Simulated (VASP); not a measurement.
# GeH3 in VASP: single point with PBE

Aim: the single point of GeH3 with PBE.

Program: VASP 6.6.1. These are calculated values, not measurements. Logs are shortened: lines on timing, memory, paths and dates and some standing lists are left out, and cuts for length are marked.

## (1) The cell of the first run

The cell holds a molecule in a box, 4 atoms: a = 15.000 Å, b = 15.500 Å, c = 16.000 Å, α = 90.00°, β = 90.00°, γ = 90.00°.

## (2) Single point, PBE, collinear spin

Input file INCAR:

```
ALGO     = Normal         # electronic algorithm
EDIFF    = 1E-6           # SCF threshold, eV
ENCUT    = 410            # plane-wave cutoff, eV
GGA      = PE             # functional
GGA_COMPAT= F            
ISIF     = 2              # what is computed and relaxed
ISMEAR   = 0              # smearing method
ISPIN    = 2              # spin polarisation
ISYM     = 0            
LASPH    = T              # aspherical terms in the spheres
LCHARG   = F              # write CHGCAR
LORBIT   = 11             # projections on sites
LREAL    = F              # projectors in reciprocal space
LWAVE    = F              # write WAVECAR
MAGMOM   = 1 0 0 0        # initial moments
NBANDS   = 20             # bands
NELM     = 200            # most SCF steps
NELMDL   = -8           
PREC     = Accurate       # precision mode
SIGMA    = 0.005          # smearing width, eV
```

Input file KPOINTS:

```
k-points
0
Gamma
  1 1 1
```

Input file POSCAR:

```
GeH3
1.0
   15.0000000000      0.0000000000      0.0000000000
    0.0000000000     15.5000000000      0.0000000000
    0.0000000000      0.0000000000     16.0000000000
Ge H
1 3
Direct
    0.4997910616      0.5003650875      0.4777339268
    0.5980242261      0.4993513537      0.5065205718
    0.4515972182      0.5821777276      0.5091490639
    0.4505874940      0.4181058312      0.5065964375
```

Potentials or basis: VASP PAW PBE potentials, release 64 (Ge_d, H).

On the command line:

```console
cat potpaw_PBE.64/Ge_d/POTCAR potpaw_PBE.64/H/POTCAR > POTCAR
mpirun -np 1 vasp_gam > vasp.out
```

OUTCAR:

```text
EDIFF = 1E-6
   ENCUT = 410
   GGA = PE
   ISIF = 2
   ISMEAR = 0
   ISPIN = 2
   ISYM = 0
   LASPH = T
   LORBIT = 11
   LREAL = F
   NELM = 200
   NELMDL = -8
   PREC = Accurate

 ion  position               nearest neighbor table
   1  0.500  0.500  0.478-   3 1.54   2 1.54   4 1.54
   2  0.598  0.499  0.507-   1 1.54
   3  0.452  0.582  0.509-   1 1.54
   4  0.451  0.418  0.507-   1 1.54

IMPORTANT INFORMATION: All symmetrisations will be switched off!
NOSYMM: (Re-)initialisation of all symmetry stuff for point group C_1.

----------------------------------------------------------------------------------------

                                     Primitive cell

  volume of cell :    3720.0000

  direct lattice vectors                    reciprocal lattice vectors
    15.000000000  0.000000000  0.000000000     0.066666667  0.000000000  0.000000000
     0.000000000 15.500000000  0.000000000     0.000000000  0.064516129  0.000000000
     0.000000000  0.000000000 16.000000000     0.000000000  0.000000000  0.062500000

  length of vectors
    15.000000000 15.500000000 16.000000000     0.066666667  0.064516129  0.062500000

  position of ions in fractional coordinates (direct lattice)
     0.499791062  0.500365088  0.477733927
     0.598024226  0.499351354  0.506520572
     0.451597218  0.582177728  0.509149064
     0.450587494  0.418105831  0.506596438

  ion indices of the primitive-cell ions
   primitive index   ion index
                 1           1
                 2           2
                 3           3
                 4           4

----------------------------------------------------------------------------------------

 KPOINTS: k-points

Automatic generation of k-mesh.
 Grid dimensions read from file:
 generate k-points for:    1    1    1

 Generating k-lattice:

  Cartesian coordinates                     Fractional coordinates (reciprocal lattice)
     0.066666667  0.000000000  0.000000000     1.000000000  0.000000000  0.000000000
     0.000000000  0.064516129  0.000000000     0.000000000  1.000000000  0.000000000
     0.000000000  0.000000000  0.062500000     0.000000000  0.000000000  1.000000000

  Length of vectors
     0.066666667  0.064516129  0.062500000

  Shift w.r.t. Gamma in fractional coordinates (k-lattice)
     0.000000000  0.000000000  0.000000000

 Subroutine IBZKPT returns following result:
 ===========================================

 Found      1 irreducible k-points:

 Following reciprocal coordinates:
            Coordinates               Weight
  0.000000  0.000000  0.000000      1.000000
   k-points           NKPTS =      1   k-points in BZ     NKDIM =      1   number of bands    NBANDS=     20
   number of dos      NEDOS =    301   number of ions     NIONS =      4
   total plane-waves  NPLWV = ******
   dimension x,y,z NGX =   100 NGY =  108 NGZ =  108
   dimension x,y,z NGXF=   200 NGYF=  216 NGZF=  216
   ions per type =               1   3
   NGX,Y,Z   is equivalent  to a cutoff of  11.08, 11.58, 11.22 a.u.
   NGXF,Y,Z  is equivalent  to a cutoff of  22.17, 23.17, 22.44 a.u.
 SYSTEM =  unknown system
   PREC   = accura    normal or accurate (medium, high low for compatibility)
   ISTART =      0    job   : 0-new  1-cont  2-samecut
   ICHARG =      2    charge: 1-file 2-atom 10-const
   ISPIN  =      2    spin polarized calculation?
   LNONCOLLINEAR =      F non collinear calculations
   LSORBIT =      F    spin-orbit coupling
   LASPH  =      T    aspherical Exc in radial PAW
   ENCUT  =  410.0 eV  30.13 Ry    5.49 a.u.  24.77 25.59 26.42*2*pi/ulx,y,z
   NELM   =    200;   NELMIN=  2; NELMDL= -8     # of ELM steps
   EDIFF  = 0.1E-05   stopping-criterion for ELM
   LREAL  =      F    real-space projection
   EDIFFG = 0.1E-04   stopping-criterion for IOM
   NSW    =      0    number of steps for IOM
   IBRION =     -1    ionic relax: 0-MD 1-quasi-New 2-CG
   NFREE  =      0    steps in history (QN), initial steepest desc. (CG)
   ISIF   =      2    stress and relaxation
   ISYM   =      0    0-nonsym 1-usesym 2-fastsym
   POTIM  = 0.5000    time-step for ionic-motion
   TEBEG  =    0.0;   TEEND  =   0.0 temperature during run
   PSTRESS=    0.0 pullay stress
   NELECT =      17.0000    total number of electrons
   NUPDOWN=      -1.0000    fix difference up-down
   EMIN   =  10.00;   EMAX   =-10.00  energy-range for DOS
   EFERMI =   0.00;   METHOD = LEGACY
   ISMEAR =     0;   SIGMA  =   0.01  broadening in eV -4-tet -1-fermi 0-gaus
   EFERMI_NEDOS =   21; number of points for ismear=-14 and -15
   IALGO  =     38    algorithm
   IMIX   =      4    mixing-type and parameters
     AMIX     =   0.40;   BMIX     =  1.00
     AMIX_MAG =   1.60;   BMIX_MAG =  1.00
  volume/ion in A,a.u.               =     930.00      6275.95
  Fermi-wavevector in a.u.,A,eV,Ry     =   0.271671  0.513384  1.004181  0.073805
  Thomas-Fermi vector in A             =   1.111413
   LORBIT       =     11    0 simple, 1 ext, 2 COOP (PROOUT), +10 PAW based schemes
   GGA     = PE    functional components
   LHFCALC =     F    Hartree Fock is set to
   AEXX    =    0.0000 exact exchange contribution
   IVDW    =     0    specifies the selected vdW correction
   LEPSILON=     F    determine dielectric tensor
   LRPA    =     F    only Hartree local field effects (RPA)
 spin polarized calculation
 Gauss-broadening in eV      SIGMA  =   0.01
  energy-cutoff  :      410.00
  volume of cell :     3720.00
 maximum number of plane-waves:     35086
 NGX is ok and might be reduce to    98
   NGX = 49   NGY = 51   NGZ = 53

 number of electron      17.0000013 magnetization       1.0000000

 Free energy of the ion-electron system (eV)
  ---------------------------------------------------
  ext. energy  EPLUGINS =         0.00000000
  ---------------------------------------------------
  free energy    TOTEN  =       -12.70259362 eV

  energy without entropy =      -12.70259362  energy(sigma->0) =      -12.70259362

 E-fermi :  -5.0892     XC(G=0):  -0.2864

 val. band max:       -5.1778978674   @ k =   0.0000   0.0000   0.0000
 cond. band min:      -3.7468604733   @ k =   0.0000   0.0000   0.0000
 fundamental gap:      1.4310373941
 Fermi energy:        -5.0891630934

 spin component 1

 k-point     1 :       0.0000    0.0000    0.0000
  band No.  band energies     occupation
      1     -28.7805      1.00000
      2     -28.7561      1.00000
      3     -28.7561      1.00000
      4     -28.6433      1.00000
      5     -28.6432      1.00000
      6     -13.9270      1.00000
[... 12 lines left out ...]
     19       0.7308      0.00000
     20       0.8827      0.00000
 Fermi energy:        -5.0891630934

 spin component 2

 k-point     1 :       0.0000    0.0000    0.0000
  band No.  band energies     occupation
      1     -28.6591      1.00000
      2     -28.6591      1.00000
      3     -28.6412      1.00000
      4     -28.5939      1.00000
      5     -28.5938      1.00000
      6     -13.4524      1.00000
[... 12 lines left out ...]
     19       0.8752      0.00000
     20       1.0481      0.00000

------------------------ aborting loop because EDIFF is reached ----------------------------------------

  FORCE on cell =-STRESS in cart. coord.  units (eV):
  Direction    XX          YY          ZZ          XY          YZ          ZX
  --------------------------------------------------------------------------------------
  -------------------------------------------------------------------------------------
  Total       -0.2537953     -0.2466448     -0.2037965     -0.0020015     -0.0004273      0.0013336
  in kB       -0.1093078     -0.1062281     -0.0877737     -0.0008620     -0.0001840      0.0005744
  external PRESSURE =      -0.1011032 kB  Pullay stress =       0.0000000 kB

 VOLUME and BASIS-vectors are now :
 -----------------------------------------------------------------------------
  energy-cutoff  :      410.00
  volume of cell :     3720.00
      direct lattice vectors                 reciprocal lattice vectors
    15.000000000  0.000000000  0.000000000     0.066666667  0.000000000  0.000000000
     0.000000000 15.500000000  0.000000000     0.000000000  0.064516129  0.000000000
     0.000000000  0.000000000 16.000000000     0.000000000  0.000000000  0.062500000

 POSITION                                       TOTAL-FORCE (eV/Angst)
 -----------------------------------------------------------------------------------
      7.49687      7.75566      7.64374        -0.001064     -0.000275      0.015156
      8.97036      7.73995      8.10433        -0.027476     -0.000615     -0.004396
      6.77396      9.02375      8.14639         0.013394     -0.020974     -0.005621
      6.75881      6.48064      8.10554         0.015147      0.021863     -0.005140
 -----------------------------------------------------------------------------------
    total drift:                                0.001043      0.000994     -0.002222

  FREE ENERGIE OF THE ION-ELECTRON SYSTEM (eV)
  ---------------------------------------------------
  free  energy   TOTEN  =       -12.7025936172 eV

  energy  without entropy=      -12.7025936172  energy(sigma->0) =      -12.70259362

 total charge

# of ion       s       p       d       tot
------------------------------------------
    1        1.101   1.336  10.045  12.482
    2        0.538   0.012   0.000   0.551
    3        0.538   0.013   0.000   0.551
    4        0.538   0.012   0.000   0.551
--------------------------------------------------
tot          2.716   1.373  10.045  14.134

 magnetization (x)

# of ion       s       p       d       tot
------------------------------------------
    1        0.063   0.337  -0.003   0.396
    2        0.013   0.001   0.000   0.014
    3        0.013   0.001   0.000   0.014
    4        0.013   0.001   0.000   0.014
--------------------------------------------------
tot          0.101   0.340  -0.003   0.438
```

Run time: 12 min. Hardware: 1 thread of Intel Xeon 8481C, shared host; peak memory 2.5 GiB.

What came out:

- Free energy: -12.7026 eV
- Largest force: 0.028 eV/Å
- Gap between the frontier levels: 1.43 eV
- Net moment: 1.00 μB per cell
- Site moments: Ge +0.40; H +0.01 μB
- Valence electrons inside the program's atomic spheres: Ge 12.48; H 0.55

Forces in eV/Å, atoms in the order of the input:
```
Ge  -0.001  0.000  0.015
H   -0.027 -0.001 -0.004
H    0.013 -0.021 -0.006
H    0.015  0.022 -0.005
```

Levels at points of the mesh, in eV from the valence-band top:
Spin up:
| k point | band 5 | band 6 | band 7 | band 8 | band 9 | band 10 | band 11 | band 12 | band 13 | band 14 |
| --- | --- | --- | --- | --- | --- | --- | --- | --- | --- | --- |
| (0.00, 0.00, 0.00) | -23.47 | -8.75 | -3.31 | -3.31 | 0.00 | 4.38 | 5.28 | 5.29 | 5.30 | 5.54 |
Spin down:
| k point | band 6 | band 7 | band 8 | band 9 | band 10 | band 11 |
| --- | --- | --- | --- | --- | --- | --- |
| (0.00, 0.00, 0.00) | -8.27 | -3.09 | -3.09 | 1.43 | 4.60 | 5.36 |
